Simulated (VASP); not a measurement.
# GeSe5 (P6/mmm) in VASP: notebook

The runs below take GeSe5 through single point, with PBE.

Everything below comes from runs of VASP 6.6.1. Logs are shortened: lines on timing, memory, paths and dates and some standing lists are left out, and cuts for length are marked.

**1. The cell of the first run**

The structure is hexagonal, space group P6/mmm (No. 191). The conventional cell has a = 8.875 Å, b = 8.875 Å, c = 2.804 Å, α = 90.00°, β = 90.00°, γ = 120.00°. Ge (site symmetry 6/mmm) has 2 Ge at 2.80 Å within 3.7 Å. Se (site symmetry mmm) has 4 Se at 2.56 to 2.80 Å within 3.4 Å. Within 3.4 Å of Se (site symmetry -6m2) lie 5 Se at 2.56 to 2.80 Å.

The cell was generated, and may not be a known phase.

**2. Single point, PBE**

Input file INCAR:

```
SYSTEM = GeSe5
PREC = Accurate
ENCUT = 500
EDIFF = 1E-6
ISMEAR = 0
SIGMA = 0.2
LREAL = .FALSE.
LASPH = .TRUE.
NELM = 120
ALGO = Normal
ISIF = 2
LWAVE = .FALSE.
LCHARG = .FALSE.
GGA = PE
NBANDS = 31
GGA_COMPAT = .FALSE.
```

Input file KPOINTS:

```
Automatic mesh
0
G
  3 3 4
  0 0 0
```

Input file POSCAR:

```
GeSe5
1.0
    8.8750622613     -0.0000000036      0.0000000000
   -4.4375311275      7.6860293802      0.0000000000
    0.0000000000      0.0000000000      2.8044029692
Ge Se
1 5
Direct
    0.0000000000      0.0000000000      0.0000000000
    0.5000000000      0.0000000000      0.5000000000
    0.0000000000      0.5000000000      0.5000000000
    0.5000000000      0.5000000000      0.5000000000
    0.3333333333      0.6666666667      0.5000000000
    0.6666666667      0.3333333333      0.5000000000
```

Potentials or basis: VASP PAW PBE potentials, release 64 (Ge_d, Se).

Run with:

```console
cat potpaw_PBE.64/Ge_d/POTCAR potpaw_PBE.64/Se/POTCAR > POTCAR
mpirun -np 1 vasp_std > vasp.out
```

OUTCAR:

```text
SYSTEM = GeSe5
   PREC = Accurate
   ENCUT = 500
   EDIFF = 1E-6
   ISMEAR = 0
   LREAL = .FALSE.
   LASPH = .TRUE.
   NELM = 120
   ISIF = 2
   GGA = PE

 ion  position               nearest neighbor table
   1  0.000  0.000  0.000-
   2  0.500  0.000  0.500-   5 2.56   6 2.56
   3  0.000  0.500  0.500-   5 2.56   6 2.56
   4  0.500  0.500  0.500-   5 2.56   6 2.56
   5  0.333  0.667  0.500-   2 2.56   3 2.56   4 2.56
   6  0.667  0.333  0.500-   2 2.56   3 2.56   4 2.56

  LATTYP: Found a hexagonal cell.
 ALAT       =     8.8750622613
 C/A-ratio  =     0.3159868502

  Lattice vectors:

 A1 = (   8.8750622613,  -0.0000000036,   0.0000000000)
 A2 = (  -4.4375311275,   7.6860293802,   0.0000000000)
 A3 = (   0.0000000000,   0.0000000000,   2.8044029692)

Analysis of symmetry for initial positions (statically):
=====================================================================
 Subroutine PRICEL returns:
 Original cell was already a primitive cell.

 Routine SETGRP: Setting up the symmetry group for a
 hexagonal supercell.

 Subroutine GETGRP returns: Found 24 space group operations
 (whereof 24 operations were pure point group operations)
 out of a pool of 24 trial point group operations.

The static configuration has the point symmetry D_6h.

Analysis of symmetry for dynamics (positions and initial velocities):
=====================================================================
 Subroutine PRICEL returns:
 Original cell was already a primitive cell.

 Routine SETGRP: Setting up the symmetry group for a
 hexagonal supercell.

 Subroutine GETGRP returns: Found 24 space group operations
 (whereof 24 operations were pure point group operations)
 out of a pool of 24 trial point group operations.

The dynamic configuration has the point symmetry D_6h.

 Subroutine INISYM returns: Found 24 space group operations
 (whereof 24 operations are pure point group operations),
 and found     1 'primitive' translations

----------------------------------------------------------------------------------------

                                     Primitive cell

  volume of cell :     191.2995

  direct lattice vectors                    reciprocal lattice vectors
     8.875062261 -0.000000004  0.000000000     0.112675266  0.065053095  0.000000000
    -4.437531127  7.686029380  0.000000000     0.000000000  0.130106190  0.000000000
     0.000000000  0.000000000  2.804402969     0.000000000  0.000000000  0.356582136

  length of vectors
     8.875062261  8.875062261  2.804402969     0.130106190  0.130106190  0.356582136

  position of ions in fractional coordinates (direct lattice)
     0.000000000  0.000000000  0.000000000
     0.500000000  0.000000000  0.500000000
     0.000000000  0.500000000  0.500000000
     0.500000000  0.500000000  0.500000000
     0.333333333  0.666666667  0.500000000
     0.666666667  0.333333333  0.500000000

  ion indices of the primitive-cell ions
   primitive index   ion index
                 1           1
                 2           2
                 3           3
                 4           4
                 5           5
                 6           6

----------------------------------------------------------------------------------------

 KPOINTS: Automatic mesh

Automatic generation of k-mesh.
 Grid dimensions read from file:
 generate k-points for:    3    3    4

 Generating k-lattice:

  Cartesian coordinates                     Fractional coordinates (reciprocal lattice)
     0.037558422  0.021684365  0.000000000     0.333333333  0.000000000  0.000000000
     0.000000000  0.043368730  0.000000000     0.000000000  0.333333333  0.000000000
     0.000000000  0.000000000  0.089145534     0.000000000  0.000000000  0.250000000

  Length of vectors
     0.043368730  0.043368730  0.089145534

  Shift w.r.t. Gamma in fractional coordinates (k-lattice)
     0.000000000  0.000000000  0.000000000

 Subroutine IBZKPT returns following result:
 ===========================================

 Found      9 irreducible k-points:

 Following reciprocal coordinates:
            Coordinates               Weight
  0.000000  0.000000  0.000000      1.000000
  0.333333 -0.000000  0.000000      6.000000
  0.333333  0.333333  0.000000      2.000000
  0.000000  0.000000  0.250000      2.000000
  0.333333 -0.000000  0.250000     12.000000
  0.333333  0.333333  0.250000      4.000000
  0.000000  0.000000  0.500000      1.000000
  0.333333 -0.000000  0.500000      6.000000
  0.333333  0.333333  0.500000      2.000000
   k-points           NKPTS =      9   k-points in BZ     NKDIM =      9   number of bands    NBANDS=     31
   number of dos      NEDOS =    301   number of ions     NIONS =      6
   total plane-waves  NPLWV =  98000
   dimension x,y,z NGX =    70 NGY =   70 NGZ =   20
   dimension x,y,z NGXF=   140 NGYF=  140 NGZF=   40
   ions per type =               1   5
   NGX,Y,Z   is equivalent  to a cutoff of  13.11, 13.11, 11.86 a.u.
   NGXF,Y,Z  is equivalent  to a cutoff of  26.22, 26.22, 23.71 a.u.
 SYSTEM =  GeSe5
   PREC   = accura    normal or accurate (medium, high low for compatibility)
   ISTART =      0    job   : 0-new  1-cont  2-samecut
   ICHARG =      2    charge: 1-file 2-atom 10-const
   ISPIN  =      1    spin polarized calculation?
   LNONCOLLINEAR =      F non collinear calculations
   LSORBIT =      F    spin-orbit coupling
   LASPH  =      T    aspherical Exc in radial PAW
   ENCUT  =  500.0 eV  36.75 Ry    6.06 a.u.  16.18 16.18  5.11*2*pi/ulx,y,z
   NELM   =    120;   NELMIN=  2; NELMDL= -5     # of ELM steps
   EDIFF  = 0.1E-05   stopping-criterion for ELM
   LREAL  =      F    real-space projection
   EDIFFG = 0.1E-04   stopping-criterion for IOM
   NSW    =      0    number of steps for IOM
   IBRION =     -1    ionic relax: 0-MD 1-quasi-New 2-CG
   NFREE  =      0    steps in history (QN), initial steepest desc. (CG)
   ISIF   =      2    stress and relaxation
   ISYM   =      2    0-nonsym 1-usesym 2-fastsym
   POTIM  = 0.5000    time-step for ionic-motion
   TEBEG  =    0.0;   TEEND  =   0.0 temperature during run
   PSTRESS=    0.0 pullay stress
   NELECT =      44.0000    total number of electrons
   NUPDOWN=      -1.0000    fix difference up-down
   EMIN   =  10.00;   EMAX   =-10.00  energy-range for DOS
   EFERMI =   0.00;   METHOD = LEGACY
   ISMEAR =     0;   SIGMA  =   0.20  broadening in eV -4-tet -1-fermi 0-gaus
   EFERMI_NEDOS =   21; number of points for ismear=-14 and -15
   IALGO  =     38    algorithm
   IMIX   =      4    mixing-type and parameters
     AMIX     =   0.40;   BMIX     =  1.00
     AMIX_MAG =   1.60;   BMIX_MAG =  1.00
  volume/ion in A,a.u.               =      31.88       215.16
  Fermi-wavevector in a.u.,A,eV,Ry     =   1.003047  1.895483 13.688855  1.006102
  Thomas-Fermi vector in A             =   2.135573
   LORBIT       =      0    0 simple, 1 ext, 2 COOP (PROOUT), +10 PAW based schemes
   GGA     = PE    functional components
   LHFCALC =     F    Hartree Fock is set to
   AEXX    =    0.0000 exact exchange contribution
   IVDW    =     0    specifies the selected vdW correction
   LEPSILON=     F    determine dielectric tensor
   LRPA    =     F    only Hartree local field effects (RPA)
 non-spin polarized calculation
 Gauss-broadening in eV      SIGMA  =   0.20
  energy-cutoff  :      500.00
  volume of cell :      191.30
 maximum number of plane-waves:      4888
 NGX is ok and might be reduce to    70

 number of electron      44.0000010 magnetization

 Free energy of the ion-electron system (eV)
  ---------------------------------------------------
  ext. energy  EPLUGINS =         0.00000000
  ---------------------------------------------------
  free energy    TOTEN  =       -19.50860912 eV

  energy without entropy =      -19.42954316  energy(sigma->0) =      -19.46907614

 E-fermi :   1.7281     XC(G=0):  -8.0864

 val. band max:        1.7001431914   @ k =   0.0000   0.0000   0.5000
 cond. band min:       1.8351235510   @ k =   0.3333  -0.0000   0.2500
 fundamental gap:      0.1349803597
 Fermi energy:         1.7280542325

 k-point     1 :       0.0000    0.0000    0.0000
  band No.  band energies     occupation
      1     -23.8872      2.00000
      2     -23.8392      2.00000
      3     -23.8392      2.00000
      4     -23.7833      2.00000
      5     -23.7832      2.00000
      6     -14.0061      2.00000
[... 23 lines left out ...]
     30       6.4713      0.00000
     31       6.5920      0.00000

 k-point     2 :       0.3333   -0.0000    0.0000
  band No.  band energies     occupation
      1     -23.8872      2.00000
      2     -23.8393      2.00000
      3     -23.8393      2.00000
      4     -23.7833      2.00000
      5     -23.7833      2.00000
      6     -13.8683      2.00000
[... 23 lines left out ...]
     30       7.3300      0.00000
     31       7.4502      0.00000

 k-point     3 :       0.3333    0.3333    0.0000
  band No.  band energies     occupation
      1     -23.8872      2.00000
      2     -23.8393      2.00000
      3     -23.8393      2.00000
      4     -23.7833      2.00000
      5     -23.7833      2.00000
      6     -13.6394      2.00000
[... 23 lines left out ...]
     30       7.6143      0.00000
     31       7.6143      0.00000

 k-point     4 :       0.0000    0.0000    0.2500
  band No.  band energies     occupation
      1     -23.8365      2.00000
      2     -23.8365      2.00000
      3     -23.8112      2.00000
      4     -23.8091      2.00000
      5     -23.8091      2.00000
      6     -13.1650      2.00000
[... 125 lines left out ...]
     30       6.6311      0.00000
     31       6.6311      0.00000

 k-point     8 :       0.3333   -0.0000    0.5000
  band No.  band energies     occupation
      1     -23.8349      2.00000
      2     -23.8348      2.00000
      3     -23.8338      2.00000
      4     -23.8338      2.00000
      5     -23.7351      2.00000
      6     -11.7837      2.00000
[... 23 lines left out ...]
     30       6.2543      0.00000
     31       6.5718      0.00000

 k-point     9 :       0.3333    0.3333    0.5000
  band No.  band energies     occupation
      1     -23.8349      2.00000
      2     -23.8349      2.00000
      3     -23.8338      2.00000
      4     -23.8338      2.00000
      5     -23.7351      2.00000
      6     -11.5551      2.00000
[... 23 lines left out ...]
     30       6.4066      0.00000
     31       7.1776      0.00000

------------------------ aborting loop because EDIFF is reached ----------------------------------------

  FORCE on cell =-STRESS in cart. coord.  units (eV):
  Direction    XX          YY          ZZ          XY          YZ          ZX
  --------------------------------------------------------------------------------------
  -------------------------------------------------------------------------------------
  Total        0.6751910      0.6751910      0.0360619      0.0000000     -0.0000000      0.0000000
  in kB        5.6548798      5.6548798      0.3020268      0.0000000     -0.0000000      0.0000000
  external PRESSURE =       3.8705955 kB  Pullay stress =       0.0000000 kB

 VOLUME and BASIS-vectors are now :
 -----------------------------------------------------------------------------
  energy-cutoff  :      500.00
  volume of cell :      191.30
      direct lattice vectors                 reciprocal lattice vectors
     8.875062261 -0.000000004  0.000000000     0.112675266  0.065053095  0.000000000
    -4.437531127  7.686029380  0.000000000     0.000000000  0.130106190  0.000000000
     0.000000000  0.000000000  2.804402969     0.000000000  0.000000000  0.356582136

 POSITION                                       TOTAL-FORCE (eV/Angst)
 -----------------------------------------------------------------------------------
      0.00000      0.00000      0.00000         0.000000     -0.000000      0.000000
      4.43753     -0.00000      1.40220         0.000000     -0.000000      0.000000
     -2.21877      3.84301      1.40220         0.000000     -0.000000      0.000000
      2.21877      3.84301      1.40220         0.000000     -0.000000      0.000000
      0.00000      5.12402      1.40220        -0.000000      0.000000     -0.000000
      4.43753      2.56201      1.40220         0.000000     -0.000000      0.000000
 -----------------------------------------------------------------------------------
    total drift:                                0.000000     -0.000000      0.000000

  FREE ENERGIE OF THE ION-ELECTRON SYSTEM (eV)
  ---------------------------------------------------
  free  energy   TOTEN  =       -19.5086091220 eV

  energy  without entropy=      -19.4295431557  energy(sigma->0) =      -19.46907614
```

Wall time 51 s (1 thread of Intel Xeon 8481C, shared host); peak memory 0.31 GiB.

Results:

```
Free energy            : -19.5086 eV
Pressure               : 0.4 GPa
Band gap on the k mesh : zero (bands 22 and 23 overlap by 2.48 eV)
```

Levels at points of the mesh, in eV from the Fermi level:
```
           k point  band 20  band 21  band 22  band 23  band 24  band 25  band 26  band 27
(0.00, 0.00, 0.00)    -0.57    -0.57     1.89     2.75     3.43     3.43     3.54     3.54
(0.00, 0.00, 0.50)    -0.57    -0.57    -0.48    -0.48    -0.03     0.99     1.92     1.92
```

Caveat: the k points lie up to 0.56 Å⁻¹ apart, too coarse for converged energies and pressures of a metal.

[end of part 1 of 2]

The gap in the log of VASP goes by the Fermi energy; the results here count the filled bands.